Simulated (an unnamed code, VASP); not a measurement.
# GeSb4Se in VASP and in the unnamed code

```
Ge Sb Se
1.0
     0.00000    4.36703    4.36703
     4.36703    0.00000    4.36703
     4.36703    4.36703    0.00000
Ge Sb Se
1 4 1
Cartesian
  0.0000 0.0000 0.0000
  3.2844 3.2844 5.4496
  3.2844 5.4496 3.2844
  5.4496 5.4496 5.4496
  5.4496 3.2844 3.2844
  2.1835 2.1835 2.1835
```

Change from the starting cell: species swapped into the SmCu4Ag type (F-43m, No. 216).

Alike in both runs: task relaxation of cell and atoms; functional PBE; k mesh 8 × 8 × 8; occupations gaussian, width 0.1 eV; no spin polarisation.

|  | VASP | unnamed code |
| --- | --- | --- |
| version | VASP 6.6.1 | unnamed code |
| potentials or method | VASP PAW PBE potentials, release 64 (Ge_d, Sb, Se) | scalar-relativistic, plane waves, PAW |
| plane-wave cutoff (eV) | 600 | 420 |
| valence electrons in the cell | 40 | 90 |

The unnamed code gave:

```
gap on the k mesh at the Fermi level, each at its own relaxed structure (eV)  : none
relaxed volume (Å³/atom)                                                      : 27.69
relaxed length of the cell vector where the two differ most in proportion (Å) : 6.170
```

Problem. Estimate VASP's values.

Solution. gap on the k mesh at the Fermi level, each at its own relaxed structure (eV): none; relaxed volume (Å³/atom): 27.64; relaxed length of the cell vector where the two differ most in proportion (Å): 6.167.

A gap of «none» marks a metal or a gap that the smearing closes. VASP's potentials hold 40 valence electrons a cell and the unnamed code's 90, so a difference there can come from the potentials and not from the codes.

Spin-orbit coupling is off throughout.

How long it took:

|  | VASP | unnamed code |
| --- | --- | --- |
| wall time | not given | 108 s |
| run on | 1 core | 1 thread |
| processor | Intel Xeon 6975P-C (Granite Rapids) | Intel Xeon at 2.7 GHz |
| launch command | `mpirun -np 1 vasp_std > vasp.out` | `dft run input.yaml --threads 1 --pin off --max-ram 2560MiB --backend cpu --events-out ev --progress --plain --runs-dir out` |

Each run was timed once on a shared host, so it is rough. The unnamed code's time covers its whole relaxation, of 4 steps. The unnamed code was a development build. These times show the scale of the cost.
